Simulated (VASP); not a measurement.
The system is Ni.

```
CELL_PARAMETERS angstrom
0.00000 1.71044 1.71044
1.71044 0.00000 1.71044
1.71044 1.71044 0.00000
ATOMIC_POSITIONS crystal
Ni 0.00000 0.00000 0.00000
```

Base run:

- Program: VASP 6.6.1
- Functional: LDA
- Potentials or basis: VASP PAW LDA potentials, release 64 (Ni)
- Cutoff: 600 eV
- k mesh: 16 × 16 × 16
- Occupations: gaussian, width 1 eV
- Spin: no spin polarisation

Its results: band gap on the k mesh zero (bands 5 and 6 overlap by 1.10 eV); pressure 4.2 GPa.

The run is repeated on the same cell with these changes: occupations from gaussian, width 1 eV to gaussian, width 0.2 eV. What comes out?

Band gap on the k mesh zero (bands 5 and 6 overlap by 1.08 eV); pressure -0.2 GPa.

Caveats: the run has no spin polarisation; the cell stands under pressure (at least some runs); so wide a smearing shifts energies and pressures (at least some runs).

Of two timed runs behind this (LDA single point), the shorter took 15 s of wall time and the longer 35 s, on one MPI rank of Intel Xeon (Emerald Rapids). Launch command: `mpirun -np 1 vasp_std > vasp.out`. The hosts were shared with other jobs.
